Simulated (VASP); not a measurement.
# Mo (Im-3m) in VASP: further runs

The runs below take Mo through single point, with PBE.

Program: VASP 6.6.1. These are calculated values, not measurements. Logs are shortened: lines on timing, memory, paths and dates and some standing lists are left out, and cuts for length are marked.

### Step 1. The cell of the first run

Symmetry: Im-3m, No. 229, cubic system. Conventional cell: a = 3.161 Å, b = 3.161 Å, c = 3.161 Å, α = 90.00°, β = 90.00°, γ = 90.00°. Within 3.6 Å of Mo (site symmetry m-3m) lie 14 Mo at 2.74 to 3.16 Å.

### Step 2. Single point, PBE

Contents of INCAR:

```
SYSTEM = Mo
PREC = Accurate
ENCUT = 500
EDIFF = 1E-6
ISMEAR = -1
SIGMA = 0.06122561905347299
LREAL = .FALSE.
LASPH = .TRUE.
NELM = 120
ALGO = Normal
ISIF = 2
LWAVE = .FALSE.
LCHARG = .FALSE.
GGA = PE
NBANDS = 13
GGA_COMPAT = .FALSE.
```

Contents of KPOINTS:

```
regular mesh
0
G
  48 48 48
  0 0 0
```

Contents of POSCAR:

```
Mo
1.0
   -1.5805386236      1.5805386236      1.5805386236
    1.5805386236     -1.5805386236      1.5805386236
    1.5805386236      1.5805386236     -1.5805386236
Mo
1
Direct
    0.0000000000      0.0000000000      0.0000000000
```

Potentials or basis: VASP PAW PBE potentials, release 64 (Mo_sv).

The run is started by

```console
$ cat potpaw_PBE.64/Mo_sv/POTCAR > POTCAR
$ mpirun -np 1 vasp_std > vasp.out
```

OUTCAR:

```text
SYSTEM = Mo
   PREC = Accurate
   ENCUT = 500
   EDIFF = 1E-6
   ISMEAR = -1
   LREAL = .FALSE.
   LASPH = .TRUE.
   NELM = 120
   ISIF = 2
   GGA = PE

 ion  position               nearest neighbor table
   1  0.000  0.000  0.000-

  LATTYP: Found a body centered cubic cell.
 ALAT       =     3.1610772472

  Lattice vectors:

 A1 = (  -1.5805386236,   1.5805386236,   1.5805386236)
 A2 = (   1.5805386236,  -1.5805386236,   1.5805386236)
 A3 = (   1.5805386236,   1.5805386236,  -1.5805386236)

Analysis of symmetry for initial positions (statically):
=====================================================================
 Subroutine PRICEL returns:
 Original cell was already a primitive cell.

 Routine SETGRP: Setting up the symmetry group for a
 body centered cubic supercell.

 Subroutine GETGRP returns: Found 48 space group operations
 (whereof 48 operations were pure point group operations)
 out of a pool of 48 trial point group operations.

The static configuration has the point symmetry O_h .

Analysis of symmetry for dynamics (positions and initial velocities):
=====================================================================
 Subroutine PRICEL returns:
 Original cell was already a primitive cell.

 Routine SETGRP: Setting up the symmetry group for a
 body centered cubic supercell.

 Subroutine GETGRP returns: Found 48 space group operations
 (whereof 48 operations were pure point group operations)
 out of a pool of 48 trial point group operations.

The dynamic configuration has the point symmetry O_h .

 Subroutine INISYM returns: Found 48 space group operations
 (whereof 48 operations are pure point group operations),
 and found     1 'primitive' translations

----------------------------------------------------------------------------------------

                                     Primitive cell

  volume of cell :      15.7934

  direct lattice vectors                    reciprocal lattice vectors
    -1.580538624  1.580538624  1.580538624     0.000000000  0.316347853  0.316347853
     1.580538624 -1.580538624  1.580538624     0.316347853  0.000000000  0.316347853
     1.580538624  1.580538624 -1.580538624     0.316347853  0.316347853  0.000000000

  length of vectors
     2.737573199  2.737573199  2.737573199     0.447383424  0.447383424  0.447383424

  position of ions in fractional coordinates (direct lattice)
     0.000000000  0.000000000  0.000000000
[... 76 lines left out ...]
   EDIFF  = 0.1E-05   stopping-criterion for ELM
   LREAL  =      F    real-space projection
   EDIFFG = 0.1E-04   stopping-criterion for IOM
   NSW    =      0    number of steps for IOM
   IBRION =     -1    ionic relax: 0-MD 1-quasi-New 2-CG
   NFREE  =      0    steps in history (QN), initial steepest desc. (CG)
   ISIF   =      2    stress and relaxation
   ISYM   =      2    0-nonsym 1-usesym 2-fastsym
   POTIM  = 0.5000    time-step for ionic-motion
   TEBEG  =    0.0;   TEEND  =   0.0 temperature during run
   PSTRESS=    0.0 pullay stress
   NELECT =      14.0000    total number of electrons
   NUPDOWN=      -1.0000    fix difference up-down
   EMIN   =  10.00;   EMAX   =-10.00  energy-range for DOS
   EFERMI =   0.00;   METHOD = LEGACY
   ISMEAR =    -1;   SIGMA  =   0.06  broadening in eV -4-tet -1-fermi 0-gaus
   EFERMI_NEDOS =   21; number of points for ismear=-14 and -15
   IALGO  =     38    algorithm
   IMIX   =      4    mixing-type and parameters
     AMIX     =   0.40;   BMIX     =  1.00
     AMIX_MAG =   1.60;   BMIX_MAG =  1.00
  volume/ion in A,a.u.               =      15.79       106.58
  Fermi-wavevector in a.u.,A,eV,Ry     =   1.572627  2.971834 33.649327  2.473156
  Thomas-Fermi vector in A             =   2.674033
   LORBIT       =      0    0 simple, 1 ext, 2 COOP (PROOUT), +10 PAW based schemes
   GGA     = PE    functional components
   LHFCALC =     F    Hartree Fock is set to
   AEXX    =    0.0000 exact exchange contribution
   IVDW    =     0    specifies the selected vdW correction
   LEPSILON=     F    determine dielectric tensor
   LRPA    =     F    only Hartree local field effects (RPA)
 non-spin polarized calculation
  energy-cutoff  :      500.00
  volume of cell :       15.79
 maximum number of plane-waves:       420
   NGX =  9   NGY =  9   NGZ =  9

 number of electron      14.0000004 magnetization

 Free energy of the ion-electron system (eV)
  ---------------------------------------------------
  ext. energy  EPLUGINS =         0.00000000
  ---------------------------------------------------
  free energy    TOTEN  =       -10.93938639 eV

  energy without entropy =      -10.93186181  energy(sigma->0) =      -10.93562410

 E-fermi :  12.4400     XC(G=0): -13.3328

 val. band max:       12.4393306223   @ k =  -0.1875   0.2292   0.0833
 cond. band min:      12.4408732510   @ k =  -0.2708   0.2917   0.1250
 fundamental gap:      0.0015426286
 Fermi energy:        12.4399675014

 k-point     1 :       0.0000    0.0000    0.0000
  band No.  band energies     occupation
      1     -48.8525      2.00000
      2     -22.1421      2.00000
      3     -22.1421      2.00000
      4     -22.1421      2.00000
      5       5.2268      2.00000
      6      11.0835      2.00000
      7      11.0835      2.00000
      8      11.0835      2.00000
      9      14.0711      0.00000
     10      14.0711      0.00000
     11      27.2449      0.00000
     12      27.2449      0.00000
     13      27.2449      0.00000
[... 354 lines left out ...]
  band No.  band energies     occupation
      1     -48.5996      2.00000
      2     -23.4921      2.00000
      3     -22.5729      2.00000
      4     -22.1530      2.00000
      5       7.1732      2.00000
      6       9.0813      2.00000
      7      13.8992      0.00000
      8      14.1527      0.00000
      9      14.7082      0.00000
     10      17.0550      0.00000
     11      23.9739      0.00000
     12      24.3956      0.00000
     13      29.7236      0.00000

 [... further k-points ...]
[... 5 lines left out ...]
  --------------------------------------------------------------------------------------
  -------------------------------------------------------------------------------------
  Total        0.0485284      0.0485284      0.0485284     -0.0000000      0.0000000      0.0000000
  in kB        4.9230152      4.9230152      4.9230152     -0.0000000      0.0000000      0.0000000
  external PRESSURE =       4.9230152 kB  Pullay stress =       0.0000000 kB

 VOLUME and BASIS-vectors are now :
 -----------------------------------------------------------------------------
  energy-cutoff  :      500.00
  volume of cell :       15.79
      direct lattice vectors                 reciprocal lattice vectors
    -1.580538624  1.580538624  1.580538624     0.000000000  0.316347853  0.316347853
     1.580538624 -1.580538624  1.580538624     0.316347853  0.000000000  0.316347853
     1.580538624  1.580538624 -1.580538624     0.316347853  0.316347853  0.000000000

 POSITION                                       TOTAL-FORCE (eV/Angst)
 -----------------------------------------------------------------------------------
      0.00000      0.00000      0.00000        -0.000000      0.000000      0.000000
 -----------------------------------------------------------------------------------
    total drift:                                0.000000     -0.000000      0.000000

  FREE ENERGIE OF THE ION-ELECTRON SYSTEM (eV)
  ---------------------------------------------------
  free  energy   TOTEN  =       -10.9393863890 eV

  energy  without entropy=      -10.9318618126  energy(sigma->0) =      -10.93562410
```

OSZICAR:

```text
N       E                     dE             d eps       ncg     rms          rms(c)
DAV:   1     0.899774503375E+02    0.89977E+02   -0.78817E+03 72653   0.107E+03
DAV:   2    -0.104764297980E+02   -0.10045E+03   -0.96684E+02 82944   0.305E+02
DAV:   3    -0.116042701431E+02   -0.11278E+01   -0.11250E+01 80149   0.323E+01
DAV:   4    -0.116068009343E+02   -0.25308E-02   -0.25307E-02 81074   0.187E+00
DAV:   5    -0.116068173179E+02   -0.16384E-04   -0.16382E-04 81624   0.133E-01    0.144E+01
DAV:   6    -0.110223961804E+02    0.58442E+00   -0.72972E-01 73859   0.105E+01    0.385E+00
DAV:   7    -0.109430199474E+02    0.79376E-01   -0.14395E-01 80249   0.443E+00    0.967E-01
DAV:   8    -0.109393156962E+02    0.37043E-02   -0.40855E-03 74819   0.814E-01    0.184E-01
DAV:   9    -0.109393775175E+02   -0.61821E-04   -0.11149E-04 85069   0.131E-01    0.760E-02
DAV:  10    -0.109393859816E+02   -0.84641E-05   -0.13667E-05 74719   0.434E-02    0.670E-03
DAV:  11    -0.109393863890E+02   -0.40748E-06   -0.13716E-07 44197   0.396E-03
   1 F= -.10939386E+02 E0= -.10935624E+02  d E =-.752458E-02
```

Wall time 8.6 min (1 thread of Oxide Virtual Turin-like, shared host); peak memory 0.53 GiB.

What came out:

| Quantity | Value |
| --- | --- |
| Free energy | -10.9394 eV |
| Pressure | 0.5 GPa |
| Band gap on the k mesh | zero (bands 7 and 8 overlap by 5.27 eV) |

### Step 3. Single point, PBE

This run uses another cell than the first one, of 16.11 Å³/atom.

Contents of INCAR:

```
SYSTEM = Mo
ALGO = Normal
EDIFF = 1E-6
ENCUT = 500
GGA = PE
GGA_COMPAT = .FALSE.
ISIF = 2
ISMEAR = -1
LASPH = .TRUE.
LCHARG = .FALSE.
LREAL = .FALSE.
LWAVE = .FALSE.
NBANDS = 13
NELM = 120
PREC = Accurate
SIGMA = 0.06122561905347299
```

Contents of KPOINTS:

```
k-points
0
G
  48 48 48
  0 0 0
```

Contents of POSCAR:

```
Mo
1.0
   -1.5910060718      1.5910060718      1.5910060718
    1.5910060718     -1.5910060718      1.5910060718
    1.5910060718      1.5910060718     -1.5910060718
Mo
1
Direct
    0.0000000000      0.0000000000      0.0000000000
```

Potentials or basis: VASP PAW PBE potentials, release 64 (Mo_sv).

The run is started by

```console
$ cat potpaw_PBE.64/Mo_sv/POTCAR > POTCAR
$ mpirun -np 1 vasp_std > vasp.out
```

Wall time 8.5 min (1 thread of Oxide Virtual Turin-like, shared host); peak memory 0.53 GiB.

It converged, with:

```
Free energy            : -10.9355 eV
Pressure               : -4.5 GPa
Band gap on the k mesh : zero (bands 7 and 8 overlap by 5.12 eV)
```

Levels at points of the mesh, in eV from the Fermi level:
```csv
k point,band 3,band 4,band 5,band 6,band 7,band 8,band 9,band 10,band 11,band 12
"(0.00, 0.00, 0.00)",-34.62,-34.62,-7.14,-1.32,-1.32,-1.32,1.60,1.60,14.78,14.78
"(0.50, 0.00, 0.00)",-35.03,-34.63,-5.15,-3.27,1.51,1.61,2.21,4.53,11.18,11.89
"(0.50, 0.50, 0.50)",-35.50,-35.50,-5.22,-5.22,3.80,3.80,3.80,8.83,8.83,8.83
```

Caveat: the cell stands under tension.
